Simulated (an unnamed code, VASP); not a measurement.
**ZnSe in VASP and in the unnamed code**

```
Zn Se
1.0
    -0.01392    2.77680    2.77680
     2.77680   -0.01392    2.77680
     2.77680    2.77680   -0.01392
Zn Se
1 1
Direct
  0.00045 0.00045 0.00045
  0.74955 0.74955 0.74955
```

Change from the starting cell: equal xy, yz and zx engineering shears of -0.5 %.

Alike in both runs: functional LDA; k mesh 8 × 8 × 8; non-collinear spin, spin-orbit coupling.

The unnamed code relaxed the structure, and its values are those at the end. VASP's run is a single point on that final structure, the one shown.

|  | VASP | unnamed code |
| --- | --- | --- |
| version | VASP 6.6.1 | unnamed code |
| potentials or method | VASP PAW LDA potentials, release 64 (Zn, Se), cutoff 500 eV | all-electron LAPW |
| occupations | gaussian, width 0.01 eV | fixed |

VASP gave:

- pressure (GPa): 0.4

Q: Estimate the unnamed code's values.

A: Pressure (GPa): 0.0.

LDA's correlation is that of Perdew and Zunger in VASP and of Perdew and Wang (1992) in the unnamed code. The unnamed code ran all-electron here, and VASP with PAW potentials.

Time and hardware:

|  | VASP | unnamed code |
| --- | --- | --- |
| wall time | not given | 11 min |
| run on | 1 core | 1 thread |
| processor | virtual AMD Turin | Arm Neoverse V1 |
| launch command | `mpirun -np 1 vasp_ncl > vasp.out` | `dft run input.yaml --threads 1 --pin off --max-ram 3072MiB --backend cpu --events-out ev --progress --plain --runs-dir out` |

Each time is that of a single run on a shared host, so it is rough. The unnamed code's time covers its whole relaxation, of 3 steps. The unnamed code was a development build. These times show the scale of the cost.
